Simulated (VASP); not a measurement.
# EuOs (Pm-3m) in VASP: settings compared, part 2 of 2

VASP 6.6.1. The steps go on from the part before.

## (4) Single point, PBEsol, collinear spin, ferromagnetic start

File INCAR:

```
ALGO = Normal
EDIFF = 1E-6
ENCUT = 520
GGA = PS
ISIF = 2
ISMEAR = 0
ISPIN = 2
LASPH = True
LCHARG = True
LELF = True
LMAXMIX = 6
LORBIT = 11
LREAL = False
LVHAR = True
LWAVE = False
MAGMOM = 7.01 0
NBANDS = 24
NELM = 150
PREC = Accurate
SIGMA = 0.05
```

File KPOINTS:

```
k-points
0
Gamma
  10 10 10
```

File POSCAR:

```
EuOs
1.0
    3.4560940622      0.0000000000      0.0000000000
    0.0000000000      3.4560940622      0.0000000000
    0.0000000000      0.0000000000      3.4560940622
Eu Os
1 1
Direct
    0.0000000000      0.0000000000      0.0000000000
    0.5000000000      0.5000000000      0.5000000000
```

Potentials or basis: VASP PAW PBE potentials, release 64 (Eu, Os).

Command:

```bash
$ cat potpaw_PBE.64/Eu/POTCAR potpaw_PBE.64/Os/POTCAR > POTCAR
$ mpirun -np 1 vasp_std > vasp.out
```

OUTCAR:

```text
EDIFF = 1E-6
   ENCUT = 520
   GGA = PS
   ISIF = 2
   ISMEAR = 0
   ISPIN = 2
   LASPH = True
   LORBIT = 11
   LREAL = False
   NELM = 150
   PREC = Accurate

 ion  position               nearest neighbor table
   1  0.000  0.000  0.000-   2 2.99   2 2.99   2 2.99   2 2.99   2 2.99   2 2.99   2 2.99   2 2.99

   2  0.500  0.500  0.500-   1 2.99   1 2.99   1 2.99   1 2.99   1 2.99   1 2.99   1 2.99   1 2.99

  LATTYP: Found a simple cubic cell.
 ALAT       =     3.4560940622

  Lattice vectors:

[... 1513 lines left out ...]

 VOLUME and BASIS-vectors are now :
 -----------------------------------------------------------------------------
  energy-cutoff  :      520.00
  volume of cell :       41.28
      direct lattice vectors                 reciprocal lattice vectors
     3.456094062  0.000000000  0.000000000     0.289343977  0.000000000  0.000000000
     0.000000000  3.456094062  0.000000000     0.000000000  0.289343977  0.000000000
     0.000000000  0.000000000  3.456094062     0.000000000  0.000000000  0.289343977

 POSITION                                       TOTAL-FORCE (eV/Angst)
 -----------------------------------------------------------------------------------
      0.00000      0.00000      0.00000         0.000000      0.000000      0.000000
      1.72805      1.72805      1.72805         0.000000      0.000000      0.000000
 -----------------------------------------------------------------------------------
    total drift:                               -0.000000      0.000000     -0.000000

  FREE ENERGIE OF THE ION-ELECTRON SYSTEM (eV)
  ---------------------------------------------------
  free  energy   TOTEN  =       -22.8733612494 eV

  energy  without entropy=      -22.8665327249  energy(sigma->0) =      -22.86994699

 total charge

# of ion       s       p       d       f       tot
--------------------------------------------------
    1        2.081   5.687   0.675   6.338  14.782
    2        0.660   0.258   6.066   0.000   6.984
--------------------------------------------------
tot          2.741   5.946   6.740   6.338  21.765

 magnetization (x)

# of ion       s       p       d       f       tot
--------------------------------------------------
    1        0.002  -0.088   0.124   6.218   6.255
    2       -0.026   0.016  -0.700   0.000  -0.710
--------------------------------------------------
tot         -0.024  -0.072  -0.576   6.218   5.545
```

OSZICAR:

```text
N       E                     dE             d eps       ncg     rms          rms(c)
DAV:   1     0.132415682068E+03    0.13242E+03   -0.91912E+03  7600   0.463E+03
DAV:   2    -0.202697757175E+01   -0.13444E+03   -0.11489E+03  7456   0.406E+02
[... 15 lines left out ...]
DAV:  18    -0.228735308214E+02   -0.49174E-03   -0.15861E-03  7616   0.845E-01    0.725E-01
DAV:  19    -0.228734001308E+02    0.13069E-03   -0.40846E-04  9184   0.346E-01    0.343E-01
DAV:  20    -0.228733617390E+02    0.38392E-04   -0.18802E-04  8136   0.375E-01    0.841E-02
DAV:  21    -0.228733661902E+02   -0.44512E-05   -0.49607E-05  8920   0.183E-01    0.127E-01
DAV:  22    -0.228733612800E+02    0.49102E-05   -0.11712E-05  7424   0.911E-02    0.331E-02
DAV:  23    -0.228733612494E+02    0.30574E-07   -0.14549E-06  5880   0.125E-02
   1 F= -.22873361E+02 E0= -.22869947E+02  d E =-.682852E-02  mag=     5.7956
```

stdout:

```text
POSCAR found type information on POSCAR EuOs
 POSCAR found :  2 types and       2 ions
 scaLAPACK will be used
 -----------------------------------------------------------------------------
|                                                                             |
|                                                                             |
|     You enforced a specific xc type in the INCAR file but a different       |
|     I HOPE YOU KNOW WHAT YOU ARE DOING!                                     |
|                                                                             |
 -----------------------------------------------------------------------------

 LDA part: xc-table for (Slater+PW92), standard interpolation
 POSCAR, INCAR and KPOINTS ok, starting setup
 FFT: planning ... GRIDC
 FFT: planning ... GRID_SOFT
 FFT: planning ... GRID
 WAVECAR not read
 entering main loop
```

Wall time 4.6 min (1 thread of Oxide Virtual Turin-like, shared host); peak memory 0.22 GiB.

What came out:

```yaml
Free_energy: -22.8734 eV
Pressure: -5.9 GPa
Net_moment: 5.80 μB per cell
Site_moments: Eu +6.25; Os -0.71 μB
Valence_electrons_inside_the_program's_atomic_spheres: Eu 14.78; Os 6.98
```

Caveat: the PAW data sets were made with another functional, which shifts forces and pressure a little; spin-orbit coupling is left out, which moves the levels of the heavy elements; without U or exact exchange the f levels are misplaced, which can close gaps and shift moments and volumes.

## (5) Single point, LDA, collinear spin, ferromagnetic start

File INCAR:

```
SYSTEM = EuOs
PREC = Accurate
ENCUT = 520
EDIFF = 1E-7
ISMEAR = 0
SIGMA = 0.05
LREAL = .FALSE.
LASPH = .TRUE.
NELM = 150
ALGO = Normal
ISIF = 2
LWAVE = .FALSE.
LCHARG = .FALSE.
ISPIN = 2
MAGMOM = 7.01 0
LORBIT = 11
LMAXMIX = 6
GGA = CA
NBANDS = 24
```

File KPOINTS:

```
Automatic mesh
0
G
  10 10 10
  0 0 0
```

POSCAR is that of step 4.

Command:

```bash
$ cat potpaw_PBE.64/Eu/POTCAR potpaw_PBE.64/Os/POTCAR > POTCAR
$ mpirun -np 1 vasp_std > vasp.out
```

Run time: 4.8 min. Hardware: 1 thread of Oxide Virtual Turin-like, shared host; peak memory 0.2 GiB.

It converged, with:

```
Free energy                                           : -23.2026 eV
Pressure                                              : -9.0 GPa
Net moment                                            : 5.89 μB per cell
Site moments                                          : Eu +6.24; Os -0.58 μB
Valence electrons inside the program's atomic spheres : Eu 14.77; Os 7.02
```

Levels at points of the mesh, in eV from the Fermi level:
Spin up:
```
           k point  band 13  band 14  band 15  band 16  band 17  band 18
(0.00, 0.00, 0.00)    -0.48    -0.45    -0.35    -0.35    -0.35     3.77
(0.50, 0.00, 0.00)    -0.39    -0.05     0.36     0.36     0.85     1.05
(0.50, 0.50, 0.00)    -0.50    -0.39    -0.36     1.05     1.23     3.13
(0.50, 0.50, 0.50)    -0.51    -0.51    -0.42    -0.42    -0.42     1.12
```
Spin down:
```csv
k point,band 8,band 9,band 10,band 11,band 12,band 13
"(0.00, 0.00, 0.00)",-0.56,-0.56,-0.56,3.57,3.57,3.57
"(0.50, 0.00, 0.00)",-0.72,-0.72,-0.31,1.10,1.71,3.69
"(0.50, 0.50, 0.00)",-1.80,0.75,1.07,2.72,2.72,3.53
"(0.50, 0.50, 0.50)",-0.22,-0.22,-0.22,0.82,0.82,1.90
```

Caveat: the PAW data sets were made with another functional, which shifts forces and pressure a little; spin-orbit coupling is left out, which moves the levels of the heavy elements; without U or exact exchange the f levels are misplaced, which can close gaps and shift moments and volumes. The state reached can hang on the start; a lower one may exist.

## (6) Single point, PBE, collinear spin, ferromagnetic start (volume scaled by 1.020)

File INCAR:

```
PREC = Accurate
ENCUT = 520
EDIFF = 1E-6
ISMEAR = 0
SIGMA = 0.05
LREAL = F
LASPH = T
NELM = 150
ALGO = Normal
ISIF = 2
LWAVE = F
LCHARG = F
ISPIN = 2
MAGMOM = 7.01 0
LORBIT = 11
LMAXMIX = 6
GGA = PE
NBANDS = 24
```

File KPOINTS:

```
regular mesh
0
Gamma
  10 10 10
```

File POSCAR:

```
EuOs
1.0
    3.4789827694      0.0000000000      0.0000000000
    0.0000000000      3.4789827694      0.0000000000
    0.0000000000      0.0000000000      3.4789827694
Eu Os
1 1
Direct
    0.0000000000      0.0000000000      0.0000000000
    0.5000000000      0.5000000000      0.5000000000
```

Potentials or basis: VASP PAW PBE potentials, release 64 (Eu, Os).

Command:

```bash
$ cat potpaw_PBE.64/Eu/POTCAR potpaw_PBE.64/Os/POTCAR > POTCAR
$ mpirun -np 1 vasp_std > vasp.out
```

Wall time 3.9 min (1 thread of Oxide Virtual Turin-like, shared host); peak memory 0.22 GiB.

It converged, with:

```
Free energy                                           : -21.6198 eV
Pressure                                              : -1.7 GPa
Net moment                                            : 5.75 μB per cell
Site moments                                          : Eu +6.27; Os -0.78 μB
Valence electrons inside the program's atomic spheres : Eu 14.80; Os 6.97
```

Levels at points of the mesh, in eV from the Fermi level:
Spin up:
```csv
k point,band 13,band 14,band 15,band 16,band 17,band 18
"(0.00, 0.00, 0.00)",-0.51,-0.44,-0.24,-0.24,-0.24,3.78
"(0.50, 0.00, 0.00)",-0.42,-0.06,0.37,0.37,0.87,1.10
"(0.50, 0.50, 0.00)",-0.52,-0.42,-0.38,1.18,1.33,2.98
"(0.50, 0.50, 0.50)",-0.50,-0.50,-0.44,-0.44,-0.44,1.25
```
Spin down:
```tsv
k point	band 6	band 7	band 8	band 9	band 10	band 11	band 12	band 13	band 14	band 15
(0.00, 0.00, 0.00)	-3.30	-3.30	-0.63	-0.63	-0.63	3.97	3.97	3.97	4.00	4.00
(0.50, 0.00, 0.00)	-2.42	-1.31	-0.80	-0.80	-0.39	1.03	1.93	3.76	3.76	4.14
(0.50, 0.50, 0.00)	-2.93	-1.81	-1.81	0.66	0.99	2.76	2.76	3.91	3.98	3.98
(0.50, 0.50, 0.50)	-1.16	-1.16	-0.15	-0.15	-0.15	0.73	0.73	1.99	4.07	4.07
```

Caveat: spin-orbit coupling is left out, which moves the levels of the heavy elements; without U or exact exchange the f levels are misplaced, which can close gaps and shift moments and volumes.

## (7) Summary

| level | cell | gap on the mesh (eV) | pressure (GPa) | moment (μB) |
| --- | --- | --- | --- | --- |
| PBE | a = 3.456 Å, 2 atoms | none | 0.2 | 5.79 |
| PBEsol | a = 3.456 Å, 2 atoms | none | -5.9 | 5.80 |
| LDA | a = 3.456 Å, 2 atoms | none | -9.0 | 5.89 |
| PBE | a = 3.479 Å, 2 atoms | none | -1.7 | 5.75 |

Alike in all rows: task single point; potentials or basis VASP PAW PBE potentials, release 64 (Eu, Os); spin collinear, ferromagnetic start; k mesh 10 × 10 × 10; cutoff (eV) 520; smearing gaussian 0.05 eV.

Every run on the cell as given and a fine mesh finds a metal. The pressure there spans -9.0 GPa (LDA) to 0.2 GPa (PBE); a positive pressure means that this level wants a larger cell, a negative one a smaller.

Caveats: spin-orbit coupling is left out, which moves the levels of the heavy elements; without U or exact exchange the f levels are misplaced, which can close gaps and shift moments and volumes; the PAW data sets were made with another functional, which shifts forces and pressure a little (some runs).

Total energies depend on the potentials used, so only differences within one code and one set of settings carry meaning.
